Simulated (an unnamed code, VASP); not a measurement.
**Ta2Si in VASP and in the unnamed code**

```
Ta Si
1.0
     3.25968    0.00000    0.00000
    -1.62984    2.82297    0.00000
     0.00000    0.00000    5.57941
Ta Si
2 1
Direct
  0.33333 0.66667 0.31049
  0.66667 0.33333 0.68951
  0.00000 0.00000 0.00000
```

Alike in both runs: task relaxation of cell and atoms; functional PBEsol; k mesh 12 × 12 × 8; occupations gaussian, width 0.1 eV; no spin polarisation.

|  | VASP | unnamed code |
| --- | --- | --- |
| version | VASP 6.6.1 | unnamed code |
| potentials or method | VASP PAW PBE potentials, release 64 (Ta_pv, Si) | scalar-relativistic, plane waves, PAW |
| plane-wave cutoff (eV) | 600 | 420 |
| valence electrons in the cell | 26 | 30 |

|  | VASP | unnamed code | unnamed code less VASP |
| --- | --- | --- | --- |
| gap on the k mesh at the Fermi level, each at its own relaxed structure (eV) | none | none | - |
| relaxed volume (Å³/atom) | 17.18 | 17.16 | -0.024 |
| relaxed length of the cell vector where the two differ most in proportion (Å) | 5.497 | 5.492 | -0.0049 |

VASP's potentials were made for PBE, not for PBEsol. A gap of «none» marks a metal or a gap that the smearing closes. VASP's potentials hold 26 valence electrons a cell and the unnamed code's 30, so a difference there can come from the potentials and not from the codes.

Neither program's run includes spin-orbit coupling.

Cost of the runs:

- unnamed code: 10 s of wall time on 2 threads of an Intel Xeon 6975P-C (Granite Rapids), started by `dft run input.yaml --threads 2 --pin off --max-ram 5120MiB --backend cpu --events-out ev --progress --plain --runs-dir out`.

Each run was timed once on a host shared with other jobs, which can slow it. The unnamed code's time covers its whole relaxation, of 6 steps. The unnamed code was a development build.
